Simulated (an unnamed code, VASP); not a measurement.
# Two plane-wave programs on BeTe

```
Be Te
1.0
    -0.10247    2.83930    2.83930
     2.83930   -0.10247    2.83930
     2.83930    2.83930   -0.10247
Be Te
1 1
Direct
  0.99832 0.99832 0.99832
  0.25168 0.25168 0.25168
```

Change from the starting cell: epitaxial_111 strain +4.0%.

Alike in both runs: task single point; functional r2SCAN; k mesh 8 × 8 × 8; non-collinear spin, spin-orbit coupling.

|  | VASP | unnamed code |
| --- | --- | --- |
| version | VASP 6.6.1 | unnamed code |
| potentials or method | VASP PAW PBE potentials, release 64 (Be, Te) | plane waves, PAW |
| plane-wave cutoff (eV) | 520 | 500 |
| occupations | gaussian, width 0.01 eV | fixed |
| valence electrons in the cell | 8 | 18 |

The unnamed code gave:

* pressure (GPa): -3.2
* traceless stress, the component that is largest in VASP (GPa): 1.62
* rms of the force components (eV/Å): 0.002

Q: Which values does VASP return?

A: Pressure (GPa): -3.1; traceless stress, the component that is largest in VASP (GPa): 1.63; rms of the force components (eV/Å): 0.006.

VASP's potentials were made for PBE, not for r2SCAN. Atom by atom the forces differ by 0.003 eV/Å (rms over components). VASP's potentials hold 8 valence electrons a cell and the unnamed code's 18, so a difference there can come from the potentials and not from the codes.

Run times:

- unnamed code: 7.9 s of wall time on 1 NVIDIA H100 GPU, with 2 threads of an AMD EPYC 7R13 (Zen 3).

Each run was timed once on a host shared with other jobs, which can slow it. A time includes anything else that the run computed. The unnamed code was a development build. These times show the scale of the cost.
